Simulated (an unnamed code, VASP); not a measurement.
## One calculation of MgSi3N2, two programs

File INCAR:

```
SYSTEM = MgSi3N2
PREC     = Accurate       ! precision mode
ENCUT    = 520            ! plane-wave cutoff, eV
EDIFF    = 1E-7           ! SCF threshold, eV
ISMEAR   = 0              ! smearing method
SIGMA    = 0.1            ! smearing width, eV
LREAL    = .False.        ! projectors in reciprocal space
LASPH    = .True.         ! aspherical terms in the spheres
NELM     = 100            ! most SCF steps
ALGO     = Normal         ! electronic algorithm
ISIF     = 2              ! what is computed and relaxed
LWAVE    = .False.        ! write WAVECAR
LCHARG   = .False.        ! write CHGCAR
GGA      = PE             ! functional
NBANDS   = 21             ! bands
```

Contents of KPOINTS:

```
Automatic mesh
0
Gamma
  6 6 6
  0 0 0
```

File POSCAR:

```
MgSi3N2
1.0
    0.0000000000      3.3509905500      4.8346786500
    2.5350114900      0.0000000000      4.8346786500
    2.5350114900      3.3509905500      0.0000000000
Mg Si N
1 3 2
Direct
    0.0000000000      0.0000000000      0.0000000000
    0.2940864000      0.2940864000      0.7059136000
    0.7059136000      0.7059136000      0.2940864000
    0.5000000000      0.5000000000      0.5000000000
    0.0000000000      0.5000000000      0.5000000000
    0.5000000000      0.0000000000      0.0000000000
```

Input for the unnamed code:

```yaml
crystal:
  lattice:
    - [0.0, 3.35099055, 4.83467865]
    - [2.53501149, 0.0, 4.83467865]
    - [2.53501149, 3.35099055, 0.0]
  atoms:
    - { symbol: Mg, position: [0.0, 0.0, 0.0] }
    - { symbol: Si, position: [0.2940864, 0.2940864, 0.7059136] }
    - { symbol: Si, position: [0.7059136, 0.7059136, 0.2940864] }
    - { symbol: Si, position: [0.5, 0.5, 0.5] }
    - { symbol: "N", position: [0.0, 0.5, 0.5] }
    - { symbol: "N", position: [0.5, 0.0, 0.0] }
basis:
  ecutwfc: 420
kpoints:
  mp_grid: { grid: [6, 6, 6] }
hamiltonian:
  xc: pbe
scf:
  occupations: { method: gaussian, width: 0.1 }
  lower_state_search: "off"
output:
  forces: true
  stress: true
  eigenvalues: true
```

Alike in both runs: task single point; functional PBE; k mesh 6 × 6 × 6; occupations gaussian, width 0.1 eV; no spin polarisation.

|  | VASP | unnamed code |
| --- | --- | --- |
| version | VASP 6.6.1 | unnamed code |
| potentials or method | VASP PAW PBE potentials, release 64 (Mg, Si, N) | scalar-relativistic, plane waves, PAW |
| plane-wave cutoff (eV) | 520 | 420 |
| valence electrons in the cell | 24 | 32 |

|  | VASP | unnamed code | unnamed code less VASP |
| --- | --- | --- | --- |
| gap on the k mesh at the Fermi level (eV) | none | none | - |
| pressure (GPa) | 18.5 | 18.8 | +0.23 |
| traceless stress, the component that is largest in VASP (GPa) | 33.99 | 34.16 | +0.172 |
| rms of the force components (eV/Å) | 1.400 | 1.410 | +0.0109 |

Atom by atom the forces differ by 0.011 eV/Å (rms over components). A gap of «none» marks a metal or a gap that the smearing closes. VASP's potentials hold 24 valence electrons a cell and the unnamed code's 32, so a difference there can come from the potentials and not from the codes.

Cost of the runs:

|  | unnamed code | VASP |
| --- | --- | --- |
| wall time | 8.9 s | not given |
| run on | 1 thread | 1 core |
| processor | AMD EPYC (Zen 3) | Intel Xeon 6975P-C (Granite Rapids) |
| launch command | `dft run input.yaml --threads 1 --pin off --max-ram 2560MiB --backend cpu --events-out ev --progress --plain --runs-dir out` | `mpirun -np 1 vasp_std > vasp.out` |

Each run was timed once on a host shared with other jobs, which can slow it. A run may also have computed things that aren't shown. The unnamed code was a development build.
